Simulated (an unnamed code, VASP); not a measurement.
One calculation of ZnSe, two programs

INCAR

```
SYSTEM = ZnSe
ALGO = Normal
EDIFF = 1E-7
ENCUT = 520
GGA_COMPAT = .FALSE.
ISIF = 2
ISMEAR = 0
LASPH = .TRUE.
LCHARG = .FALSE.
LNONCOLLINEAR = .TRUE.
LORBIT = 11
LORBMOM = .TRUE.
LREAL = .FALSE.
LSORBIT = .TRUE.
LWAVE = .FALSE.
MAGMOM = 0 0 0 0 0 0
NBANDS = 30
NELM = 150
PREC = Accurate
SIGMA = 0.01
```

KPOINTS

```
k-points
0
G
  8 8 8
  0 0 0
```

Contents of POSCAR:

```
ZnSe
1.0
    0.0000000000      2.7837585820      2.7837585820
    2.7837585820      0.0000000000      2.7837585820
    2.7837585820      2.7837585820      0.0000000000
Zn Se
1 1
Direct
    0.0000000000      0.0000000000      0.0000000000
    0.7500000000      0.7500000000      0.7500000000
```

Input for the unnamed code:

```yaml
crystal:
  lattice:
    - [0.0, 2.78375858201, 2.78375858201]
    - [2.78375858201, 0.0, 2.78375858201]
    - [2.78375858201, 2.78375858201, 0.0]
  atoms:
    - { symbol: Zn, position: [0.0, 0.0, 0.0] }
    - { symbol: Se, position: [0.75, 0.75, 0.75] }
kpoints:
  mp_grid: { grid: [8, 8, 8] }
scf:
  occupations: { method: fixed }
hamiltonian:
  xc: lda
  pseudopotentials: { kind: paw_fr }
magnetization:
  noncollinear: true
  spin_orbit: true
output:
  forces: true
  stress: true
  eigenvalues: true
  eigenstates:
    nscf_kmesh: { grid: [10, 10, 10] }
    de_dk: true
    e_range: [-9, 11.25015009063]
checkpoint:
  write: ck
  write_wavefunctions: false
```

Alike in both runs: task single point; functional LDA; k mesh 8 × 8 × 8; non-collinear spin, spin-orbit coupling.

|  | VASP | unnamed code |
| --- | --- | --- |
| version | VASP 6.6.1 | unnamed code |
| potentials or method | VASP PAW LDA potentials, release 64 (Zn, Se) | PAW with the unnamed code's default frozen-core files, fully relativistic files with spin-orbit coupling |
| plane-wave cutoff (eV) | 520 | 420 |
| occupations | gaussian, width 0.01 eV | fixed |
| valence electrons in the cell | 18 | 28 |

|  | VASP | unnamed code | unnamed code less VASP |
| --- | --- | --- | --- |
| pressure (GPa) | 0.4 | 0.0 | -0.38 |

LDA's correlation is that of Perdew and Zunger in VASP and of Perdew and Wang (1992) in the unnamed code. VASP's potentials hold 18 valence electrons a cell and the unnamed code's 28, so a difference there can come from the potentials and not from the codes.

Run times:

|  | unnamed code | VASP |
| --- | --- | --- |
| wall time | 30 s | not given |
| run on | 1 thread | 1 core |
| processor | Arm Neoverse V1 | Intel Xeon 6975P-C (Granite Rapids) |
| launch command | `dft run input.yaml --threads 1 --pin off --max-ram 3072MiB --backend cpu --events-out ev --progress --plain --runs-dir out` | `mpirun -np 1 vasp_ncl > vasp.out` |

Each run was timed once on a host shared with other jobs, which can slow it. A run may also have computed things that aren't shown. The unnamed code was a development build. These times show the scale of the cost.
